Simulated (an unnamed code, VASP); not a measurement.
## Ir: VASP beside the unnamed code

```
CELL_PARAMETERS angstrom
0.00000 1.98804 1.70356
1.98804 0.00000 1.70356
1.98804 1.98804 0.00000
ATOMIC_POSITIONS crystal
Ir 0.00000 0.00000 0.00000
```

Alike in both runs: task single point; functional LDA; k mesh 22 × 22 × 22; occupations gaussian, width 0.15 eV; no spin polarisation.

|  | VASP | unnamed code |
| --- | --- | --- |
| version | VASP 6.6.1 | unnamed code |
| potentials or method | VASP PAW LDA potentials, release 64 (Ir) | scalar-relativistic, plane waves, PAW |
| plane-wave cutoff (eV) | 520 | 420 |
| valence electrons in the cell | 9 | 17 |

```tsv
	VASP	unnamed code	unnamed code less VASP
gap on the k mesh at the Fermi level (eV)	none	none	-
pressure (GPa)	19.8	16.8	-3.00
traceless stress, the component that is largest in VASP (GPa)	34.71	34.87	+0.165
```

LDA's correlation is that of Perdew and Zunger in VASP and of Perdew and Wang (1992) in the unnamed code. A gap of «none» marks a metal or a gap that the smearing closes. VASP's potentials hold 9 valence electrons a cell and the unnamed code's 17, so a difference there can come from the potentials and not from the codes.

Spin-orbit coupling is off throughout.

Cost of the runs:

|  | VASP | unnamed code |
| --- | --- | --- |
| wall time | not given | 9.4 s |
| run on | 1 core | 1 thread |
| processor | Intel Xeon 6975P-C (Granite Rapids) | AMD EPYC 7R43 (Zen 3) |
| launch command | `mpirun -np 1 vasp_std > vasp.out` | `dft run input.yaml --threads 1 --pin off --max-ram 2048MiB --backend cpu --events-out ev --progress --plain --runs-dir out` |

Each run was timed once on a shared host, so it is rough. A time includes anything else that the run computed. The unnamed code was a development build.
